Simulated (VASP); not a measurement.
Tl2HgGeTe4, 8 atoms in the cell. The structure is tetragonal, space group I-42m (No. 121). The conventional cell has a = 8.553 Å, b = 8.553 Å, c = 7.187 Å, α = 90.00°, β = 90.00°, γ = 90.00°. Within 4.7 Å of Tl (site symmetry 222) lie 8 Te at 3.55 to 3.75 Å and 2 Tl at 3.59 Å and 2 Ge at 4.28 Å and 2 Hg at 4.28 Å. Ge (site symmetry -42m) has 4 Te at 2.62 Å and 2 Hg at 3.59 Å within 3.6 Å. Hg (site symmetry -42m) has 4 Te at 2.88 Å and 2 Ge at 3.59 Å within 3.8 Å. Te (site symmetry m) has 1 Ge at 2.62 Å and 1 Hg at 2.88 Å and 2 Tl at 3.55 Å within 3.6 Å. 

| Quantity | Value |
| --- | --- |
| Program | VASP 6.6.1 |
| Task | single point |
| Functional | r2SCAN |
| Potentials or basis | VASP PAW PBE potentials, release 64 (Tl_d, Ge_d, Hg, Te) |
| Cutoff | 520 eV |
| k mesh | 6 × 6 × 6 |
| Occupations | fermi-dirac, width 0.02 eV |
| Spin | no spin polarisation |
| Dipole correction | no |
| Further INCAR settings | ALGO = Normal; EDIFF = 1e-06; NBANDS = 48 |

Potentials or basis: VASP PAW PBE potentials, release 64 (Tl_d, Ge_d, Hg, Te).

The run is started by

```bash
$ cat potpaw_PBE.64/Tl_d/POTCAR potpaw_PBE.64/Ge_d/POTCAR potpaw_PBE.64/Hg/POTCAR potpaw_PBE.64/Te/POTCAR > POTCAR
$ cp INCAR.step1 INCAR
$ mpirun -np 1 vasp_std > vasp.out
$ cp INCAR.step2 INCAR
$ mpirun -np 1 vasp_std > vasp.out
```

Hardware: 1 thread of Intel Xeon 8259CL (shared host).

Q: Estimate the wall time of this run.

A: Run time: 29 min on 1 thread of Intel Xeon 8259CL, on a shared host, peak memory 0.71 GiB. Counts: k points 30.
